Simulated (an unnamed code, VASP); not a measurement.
**Ta2Bi2O: VASP beside the unnamed code**

```xyz
5
Lattice="5.2573 0.0000 0.0000 -2.6287 4.5530 0.0000 0.0000 0.0000 6.4410" Properties=species:S:1:pos:R:3 pbc="T T T"
Ta    0.0000    0.0000    1.6060
Ta    0.0000    0.0000   -1.0135
Bi    0.0000    3.0353    6.7374
Bi    2.6287    1.5177    6.7374
O     0.0000    0.0000    3.5169
```

Alike in both runs: functional PBE; k mesh 6 × 6 × 2; occupations gaussian, width 0.1 eV; no spin polarisation.

The unnamed code relaxed the structure, and its values are those at the end. VASP's run is a single point on that final structure, the one shown.

```csv
,VASP,unnamed code
version,VASP 6.6.1,unnamed code
potentials or method,"VASP PAW PBE potentials, release 64 (Ta_sv_GW, Bi_d, O)","scalar-relativistic, plane waves, PAW"
plane-wave cutoff (eV),700,420
valence electrons in the cell,62,62
```

|  | VASP | unnamed code | unnamed code less VASP |
| --- | --- | --- | --- |
| gap on the k mesh at the Fermi level (eV) | none | none | - |
| pressure (GPa) | 0.0 | 0.0 | +0.05 |
| rms of the force components (eV/Å) | 0.018 | 0.003 | -0.0156 |

A gap of «none» marks a metal or a gap that the smearing closes.

The k mesh is coarse, so the values compare programs but aren't converged. Neither program's run includes spin-orbit coupling.

Run times:

- unnamed code: 238 s of wall time on 1 thread of an AMD EPYC (Zen 3), started by `dft run input.yaml --threads 1 --pin off --max-ram 2560MiB --backend cpu --events-out ev --progress --plain --runs-dir out`.

Each run was timed once on a host shared with other jobs, which can slow it. The unnamed code's time covers its whole relaxation, of 22 steps. The unnamed code was a development build.
